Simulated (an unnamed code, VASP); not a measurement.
# One calculation of In3Sb, two programs

```xyz
4
Lattice="4.8969 -0.0752 -0.0345 -0.0752 4.8059 0.0456 -0.0345 0.0456 4.7934" Properties=species:S:1:pos:R:3 pbc="T T T"
In    2.3050    2.4728    0.1285
In    2.5308   -0.0907    2.2874
In   -0.0694    2.4309    2.3975
Sb    0.0237   -0.0104   -0.0965
```

Change from the starting cell: kmesh displaced: [1, 1, 1] Gamma-centred.

Alike in both runs: task single point; functional r2SCAN; k mesh 1 × 1 × 1; occupations gaussian, width 0.1 eV; no spin polarisation.

|  | VASP | unnamed code |
| --- | --- | --- |
| version | VASP 6.6.1 | unnamed code |
| potentials or method | VASP PAW PBE potentials, release 64 (In_d, Sb), cutoff 520 eV | scalar-relativistic, plane waves, PAW |
| valence electrons in the cell | 44 | 54 |

|  | VASP | unnamed code | unnamed code less VASP |
| --- | --- | --- | --- |
| gap on the k mesh at the Fermi level (eV) | 4.07 | 4.07 | +0.001 |
| least direct gap on the mesh (eV) | 4.07 | 4.07 | +0.001 |
| pressure (GPa) | 5.1 | 5.1 | +0.01 |
| traceless stress, the component that is largest in VASP (GPa) | -1.67 | -1.66 | 0.000 |
| rms of the force components (eV/Å) | 0.422 | 0.412 | -0.0100 |

VASP's potentials were made for PBE, not for r2SCAN. Atom by atom the forces differ by 0.010 eV/Å (rms over components). The functional is the same, so the differences come from potentials, cutoffs and numerics. VASP's potentials hold 44 valence electrons a cell and the unnamed code's 54, so a difference there can come from the potentials and not from the codes.

The k mesh is coarse, so the values compare programs but aren't converged. Neither program's run includes spin-orbit coupling.

Cost of the runs:

- unnamed code: 10 s of wall time on 1 thread of an Intel Xeon at 2.5 GHz (Skylake/Cascade Lake), started by `dft run input.yaml --threads 1 --pin off --max-ram 2560MiB --backend cpu --events-out ev --progress --plain --runs-dir out`.

Each time is that of a single run on a host shared with other jobs, which can slow it. A run may also have computed things that aren't shown. The unnamed code was a development build.
